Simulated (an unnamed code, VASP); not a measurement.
## Two plane-wave programs on NbTlO2

File INCAR:

```
SYSTEM = NbTlO2
ALGO     = Normal         ! electronic algorithm
EDIFF    = 1E-7           ! SCF threshold, eV
EDIFFG   = -0.01          ! ionic threshold
ENCUT    = 600            ! plane-wave cutoff, eV
GGA      = PE             ! functional
IBRION   = 2              ! ionic algorithm
ISIF     = 3              ! what is computed and relaxed
ISMEAR   = 0              ! smearing method
LASPH    = .TRUE.         ! aspherical terms in the spheres
LCHARG   = .FALSE.        ! write CHGCAR
LREAL    = .FALSE.        ! projectors in reciprocal space
LWAVE    = .FALSE.        ! write WAVECAR
NELM     = 60             ! most SCF steps
NSW      = 100            ! ionic steps
PREC     = Accurate       ! precision mode
SIGMA    = 0.1            ! smearing width, eV
```

The input KPOINTS:

```
k-points
0
G
  12 12 8
  0 0 0
```

File POSCAR:

```
NbTlO2
1.0
    3.7127694465      0.0000000000      0.0000000000
    0.0000000000      3.7127694465      0.0000000000
    0.0000000000      0.0000000000      5.8843743167
Nb Tl O
1 1 2
Direct
    0.0000000000      0.0000000000      0.5000000000
    0.5000000000      0.5000000000      0.0000000000
    0.0000000000      0.5000000000      0.5900079738
    0.5000000000      0.0000000000      0.4099920262
```

Input for the unnamed code:

```yaml
crystal:
  lattice:
    - [3.7127694465, 0.0, 0.0]
    - [0.0, 3.7127694465, 0.0]
    - [0.0, 0.0, 5.8843743167]
  atoms:
    - { symbol: Nb, position: [0.0, 0.0, 0.5] }
    - { symbol: Tl, position: [0.5, 0.5, 0.0] }
    - { symbol: O, position: [0.0, 0.5, 0.5900079738] }
    - { symbol: O, position: [0.5, 0.0, 0.4099920262] }
basis:
  ecutwfc: 420
kpoints:
  mp_grid: { grid: [12, 12, 8] }
hamiltonian:
  xc: pbe
scf:
  occupations: { method: gaussian, width: 0.1 }
output:
  forces: true
  stress: true
  eigenvalues: true
relax:
  adjacent_minimum: "off"
  f_tol: 0.01
  max_steps: 80
  cell: { stress_tol: 0.05 }
```

Change from the starting cell: the structure that the rattled cell fell into.

Alike in both runs: task relaxation of cell and atoms; functional PBE; k mesh 12 × 12 × 8; occupations gaussian, width 0.1 eV; no spin polarisation.

|  | VASP | unnamed code |
| --- | --- | --- |
| version | VASP 6.6.1 | unnamed code |
| potentials or method | VASP PAW PBE potentials, release 64 (Nb_sv, Tl_d, O) | scalar-relativistic, plane waves, PAW |
| plane-wave cutoff (eV) | 600 | 420 |
| valence electrons in the cell | 38 | 38 |

```tsv
	VASP	unnamed code	unnamed code less VASP
gap on the k mesh at the Fermi level, each at its own relaxed structure (eV)	none	none	-
relaxed volume (Å³/atom)	20.20	20.29	+0.097
relaxed length of the cell vector where the two differ most in proportion (Å)	5.854	5.883	+0.0290
```

A gap of «none» marks a metal or a gap that the smearing closes.

Spin-orbit coupling is off throughout.

Time and hardware:

- unnamed code: 53 s of wall time on 1 thread of an Intel Xeon Platinum 8488C (Sapphire Rapids), started by `dft run input.yaml --threads 1 --pin off --max-ram 2560MiB --backend cpu --events-out ev --progress --plain --runs-dir out`.

Each run was timed once on a shared host, so it is rough. The unnamed code's time covers its whole relaxation, of 3 steps. The unnamed code was a development build.
